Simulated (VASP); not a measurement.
A run of VASP 6.6.1 is set up as follows.

File INCAR:

```
PREC     = Accurate       # precision mode
ENCUT    = 600            # plane-wave cutoff, eV
EDIFF    = 1E-6           # SCF threshold, eV
ISMEAR   = -1             # smearing method
SIGMA    = 0.05           # smearing width, eV
LREAL    = F              # projectors in reciprocal space
LASPH    = T              # aspherical terms in the spheres
NELM     = 80             # most SCF steps
ALGO     = Normal         # electronic algorithm
ISIF     = 3              # what is computed and relaxed
LWAVE    = F              # write WAVECAR
LCHARG   = F              # write CHGCAR
GGA      = PS             # functional
IBRION   = 2              # ionic algorithm
NSW      = 80             # ionic steps
EDIFFG   = -0.01          # ionic threshold
PSTRESS  = 50.0
```

KPOINTS

```
Automatic mesh
0
Gamma
  7 7 10
```

Contents of POSCAR:

```
Ti
1.0
    4.6000000000      0.0000000000      0.0000000000
   -2.3000000000      3.9837168574      0.0000000000
    0.0000000000      0.0000000000      2.8200000000
Ti
3
Direct
    0.0000000000      0.0000000000      0.0000000000
    0.3333333333      0.6666666667      0.5000000000
    0.6666666667      0.3333333333      0.5000000000
```

Potentials or basis: VASP PAW PBE potentials, release 64 (Ti_sv).

Run with:

```sh
$ cat potpaw_PBE.64/Ti_sv/POTCAR > POTCAR
$ mpirun -np 1 vasp_std > vasp.out
```

(1) Estimate the relaxed cell.

(2) Estimate the band gap on the k mesh.

## Answers

(1) a = 4.451 Å, b = 4.451 Å, c = 2.764 Å, α = 90.00°, β = 90.00°, γ = 120.00°.

(2) zero (bands 18 and 19 overlap by 0.34 eV).

Caveat: the cell is relaxed towards a set pressure, so the run minimises the enthalpy, not the energy.

Timing: the PBEsol cell relaxation behind this (3 atoms in its input) took 6.2 min on one MPI rank of Intel Xeon Platinum 8559C (Emerald Rapids). The host was shared with other jobs.
